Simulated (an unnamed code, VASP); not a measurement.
**One calculation of La2Hg, two programs**

INCAR

```
SYSTEM = La2Hg
ALGO     = Normal         ! electronic algorithm
EDIFF    = 1E-6           ! SCF threshold, eV
ENCUT    = 500            ! plane-wave cutoff, eV
GGA      = PS             ! functional
GGA_COMPAT= .FALSE.      
ISIF     = 2              ! what is computed and relaxed
ISMEAR   = -5             ! smearing method
LASPH    = .TRUE.         ! aspherical terms in the spheres
LCHARG   = .FALSE.        ! write CHGCAR
LMAXMIX  = 6              ! l up to which the mixer works
LREAL    = .FALSE.        ! projectors in reciprocal space
LWAVE    = .FALSE.        ! write WAVECAR
NBANDS   = 43             ! bands
NELM     = 200            ! most SCF steps
PREC     = Accurate       ! precision mode
SIGMA    = 0.1            ! smearing width, eV
```

File KPOINTS:

```
k-points
0
G
  4 4 4
  0 0 0
```

Contents of POSCAR:

```
La2Hg
1.0
    0.0000000000      0.0000000000      6.0376210000
    3.9364220000     -3.9364220000      3.0188100000
    3.9364220000      3.9364220000     -3.0188100000
Hg La
2 4
Direct
    0.2500000000      0.0000000000      0.0000000000
    0.7500000000      0.0000000000      0.0000000000
    0.6580000000      0.5000000000      0.8160000000
    0.1580000000      0.1840000000      0.5000000000
    0.3420000000      0.5000000000      0.1840000000
    0.8420000000      0.8160000000      0.5000000000
```

Input for the unnamed code:

```yaml
crystal:
  lattice:
    - [0.0, 0.0, 6.037621]
    - [3.936422, -3.936422, 3.01881]
    - [3.936422, 3.936422, -3.01881]
  atoms:
    - { symbol: Hg, position: [0.25, 0.0, 0.0] }
    - { symbol: Hg, position: [0.75, 0.0, 0.0] }
    - { symbol: La, position: [0.658, 0.5, 0.816] }
    - { symbol: La, position: [0.158, 0.184, 0.5] }
    - { symbol: La, position: [0.342, 0.5, 0.184] }
    - { symbol: La, position: [0.842, 0.816, 0.5] }
  symmetry: { tolerance: 0.0003 }
kpoints:
  mp_grid: { grid: [4, 4, 4], shift: [0, 0, 0] }
magnetization:
  spin_polarized: false
scf:
  occupations: { method: tetrahedron }
  n_extra_bands: 32
hamiltonian:
  pseudopotentials: { kind: paw }
  xc: pbesol
basis:
  ecutwfc: 420
output:
  forces: true
  stress: true
  eigenvalues: true
  write_density: true
  write_potential: true
  elf: true
  volumetric_format: npy
```

Alike in both runs: task single point; functional PBEsol; k mesh 4 × 4 × 4; occupations tetrahedron; no spin polarisation.

|  | VASP | unnamed code |
| --- | --- | --- |
| version | VASP 6.6.1 | unnamed code |
| potentials or method | VASP PAW PBE potentials, release 64 (Hg, La) | PAW plane waves |
| plane-wave cutoff (eV) | 500 | 420 |
| valence electrons in the cell | 68 | 84 |

The unnamed code gave:

| Property | Result |
| --- | --- |
| gap on the k mesh at the Fermi level (eV) | none |
| pressure (GPa) | -1.1 |
| traceless stress, the component that is largest in VASP (GPa) | -0.04 |
| rms of the force components (eV/Å) | 0.041 |

What did VASP give for the same quantities?

gap on the k mesh at the Fermi level (eV): none; pressure (GPa): -1.0; traceless stress, the component that is largest in VASP (GPa): 0.09; rms of the force components (eV/Å): 0.032.

VASP's potentials were made for PBE, not for PBEsol. Atom by atom the forces differ by 0.008 eV/Å (rms over components). A gap of «none» marks a metal or a gap that the smearing closes. VASP's potentials hold 68 valence electrons a cell and the unnamed code's 84, so a difference there can come from the potentials and not from the codes. The unnamed code's warnings: band table not solved further, tetrahedron derivatives may miss energy slope.

Spin-orbit coupling is off throughout.

Time and hardware:

|  | unnamed code | VASP |
| --- | --- | --- |
| wall time | 8.5 s | not given |
| run on | 1 thread | 1 core |
| processor | Arm Neoverse V2 | Intel Xeon Platinum 8259CL (Skylake/Cascade Lake) |
| launch command | `dft run input.yaml --threads 1 --pin off --max-ram 2560MiB --backend cpu --events-out ev --progress --plain --runs-dir out` | `mpirun -np 1 vasp_std > vasp.out` |

Each run was timed once on a shared host, so it is rough. A run may also have computed things that aren't shown. The unnamed code was a development build. These times show the scale of the cost.
